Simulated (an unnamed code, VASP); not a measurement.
Two plane-wave programs on WS2

POSCAR

```
WS2
1.0
    3.2765282495      0.0000000000      0.0000000000
   -1.6382641248      2.8375567003      0.0000000000
    0.0000000000      0.0000000000     16.6458069207
W S
1 2
Direct
    0.3333333333      0.6666666667      0.0000000000
    0.6666666667      0.3333333333      0.9081801431
    0.6666666667      0.3333333333      0.0918198569
```

The input INCAR.step1:

```
  PREC = Accurate
  ENCUT = 520
  ISMEAR = 0
  SIGMA = 0.02
  LREAL = False
  LASPH = True
  NELM = 60
  NBANDS = 20
  GGA = PE
  ALGO = Normal
  EDIFF = 1E-4
  LWAVE = True
  LCHARG = False
```

File INCAR.step2:

```
  PREC = Accurate
  ENCUT = 520
  EDIFF = 1E-7
  ISMEAR = 0
  SIGMA = 0.02
  LREAL = False
  LASPH = True
  NELM = 60
  ALGO = Normal
  ISIF = 2
  LWAVE = False
  LCHARG = False
  METAGGA = R2SCAN
  LMIXTAU = True
  NBANDS = 20
  ISTART = 1
```

The input KPOINTS:

```
Automatic mesh
0
Gamma
  12 12 2
```

Input for the unnamed code:

```yaml
crystal:
  lattice:
    - [3.2765282495, 0.0, 0.0]
    - [-1.6382641248, 2.8375567003, 0.0]
    - [0.0, 0.0, 16.6458069207]
  atoms:
    - { symbol: W, position: [0.3333333333, 0.6666666667, 0.0] }
    - { symbol: S, position: [0.6666666667, 0.3333333333, 0.9081801431] }
    - { symbol: S, position: [0.6666666667, 0.3333333333, 0.0918198569] }
basis:
  ecutwfc: 500
kpoints:
  mp_grid: { grid: [12, 12, 2] }
  band_path: { path: [VBM, CBM], npoints: 2 }
hamiltonian:
  xc: r2scan
scf:
  occupations: { method: gaussian, width: 0.02 }
output:
  forces: true
  stress: true
  eigenvalues: true
checkpoint:
  read: start.run
  write: ck
  compress: false
  write_wavefunctions: false
  write_every: 100000
```

Alike in both runs: task single point; functional r2SCAN; k mesh 12 × 12 × 2; occupations gaussian, width 0.02 eV; no spin polarisation.

|  | VASP | unnamed code |
| --- | --- | --- |
| version | VASP 6.6.1 | unnamed code |
| potentials or method | VASP PAW PBE potentials, release 64 (W_sv, S) | scalar-relativistic, plane waves, PAW |
| plane-wave cutoff (eV) | 520 | 500 |
| valence electrons in the cell | 26 | 26 |

|  | VASP | unnamed code | unnamed code less VASP |
| --- | --- | --- | --- |
| gap on the k mesh at the Fermi level (eV) | 1.17 | 1.15 | -0.014 |
| least direct gap on the mesh (eV) | 1.56 | 1.55 | -0.004 |
| rms of the force components (eV/Å) | 0.008 | 0.000 | -0.0076 |

VASP's potentials were made for PBE, not for r2SCAN. Atom by atom the forces differ by 0.008 eV/Å (rms over components). The functional is the same, so the differences come from potentials, cutoffs and numerics.

Spin-orbit coupling is off throughout.

Cost of the runs:

|  | unnamed code | VASP |
| --- | --- | --- |
| wall time | 49 s | not given |
| run on | 1 thread | 1 core |
| processor | AMD EPYC (Zen 3) | Intel Xeon 6975P-C (Granite Rapids) |
| launch command | `dft run input.yaml --threads 1 --pin off --max-ram 2560MiB --backend cpu --events-out ev --progress --plain --runs-dir out` | `mpirun -np 1 vasp_std > vasp.out` |

Each time is that of a single run on a host shared with other jobs, which can slow it. A time includes anything else that the run computed. The unnamed code was a development build.
